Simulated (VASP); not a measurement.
The system is B2O3.

```
CELL_PARAMETERS angstrom
3.93516 -2.33434 0.00000
3.93516 2.33434 0.00000
0.00000 0.00000 4.16880
ATOMIC_POSITIONS crystal
B 0.32330 0.00730 0.43236
B 0.67670 0.99270 0.93236
B 0.00730 0.32330 0.93236
B 0.99270 0.67670 0.43236
O 0.24163 0.75837 0.49712
O 0.75837 0.24163 0.99712
O 0.65989 0.91869 0.58278
O 0.34011 0.08131 0.08278
O 0.91869 0.65989 0.08278
O 0.08131 0.34011 0.58278
```

| Quantity | Value |
| --- | --- |
| Program | VASP 6.6.1 |
| Task | relaxation of cell and atoms |
| Functional | LDA |
| Potentials or basis | VASP PAW LDA potentials, release 64 (B, O) |
| Cutoff | 600 eV |
| k mesh | 6 × 6 × 6 |
| Occupations | gaussian, width 0.02 eV |
| Spin | no spin polarisation |

At the start: pressure -11.2 GPa; volume 7.66 Å³/atom.

Q: Where does the relaxation end?

A: Over 20 steps the energy falls by 12.0 meV/atom and the volume is 7.29 Å³/atom (-4.8 %); space group Cmc2_1 (No. 36, to 0.1 Å) before and after.

The path:
```csv
step,energy change (eV),largest force (eV/Å),pressure (GPa),volume (Å³)
1,0.0000,0.3697,-11.18,76.59
2,0.0130,0.9026,13.07,70.81
3,-0.1086,0.3030,-0.32,73.70
4,-0.1008,0.6228,0.19,73.19
5,-0.1149,0.0980,-0.16,73.50
6,-0.1163,0.0672,0.01,73.39
7,-0.1163,0.0801,0.01,73.38
8,-0.1175,0.0591,-0.04,73.33
9,-0.1180,0.0505,-0.14,73.24
10,-0.1188,0.0447,-0.07,73.15
11,-0.1193,0.0646,0.05,73.01
12,-0.1197,0.0639,-0.17,72.98
13,-0.1197,0.0346,-0.12,72.98
14,-0.1199,0.0230,0.08,72.92
15,-0.1200,0.0178,0.04,72.93
16,-0.1200,0.0078,0.02,72.94
17,-0.1200,0.0075,0.02,72.94
18,-0.1200,0.0051,-0.02,72.94
19,-0.1200,0.0052,-0.05,72.95
20,-0.1200,0.0019,0.00,72.94
```

Final structure:
```cif
data_structure
_symmetry_space_group_name_H-M 'P 1'
_symmetry_Int_Tables_number 1
_cell_length_a 4.5110
_cell_length_b 4.5110
_cell_length_c 4.0992
_cell_angle_alpha 90.000
_cell_angle_beta 90.000
_cell_angle_gamma 60.973
_cell_volume 72.94
loop_
_atom_site_label
_atom_site_type_symbol
_atom_site_fract_x
_atom_site_fract_y
_atom_site_fract_z
_atom_site_occupancy
B1 B 0.32496 0.00542 0.43239 1
B2 B 0.67504 0.99458 0.93239 1
B3 B 0.00542 0.32496 0.93239 1
B4 B 0.99458 0.67504 0.43239 1
O1 O 0.24604 0.75396 0.50057 1
O2 O 0.75396 0.24604 0.00057 1
O3 O 0.66064 0.92134 0.58102 1
O4 O 0.33936 0.07866 0.08102 1
O5 O 0.92134 0.66064 0.08102 1
O6 O 0.07866 0.33936 0.58102 1
```

Timing: the LDA cell relaxation behind this (10 atoms in its input) needed 14 min of wall time on one MPI rank of Intel Xeon 6975P-C (Granite Rapids). Command: `mpirun -np 1 vasp_std > vasp.out`. The host was shared with other jobs, which can slow a run.
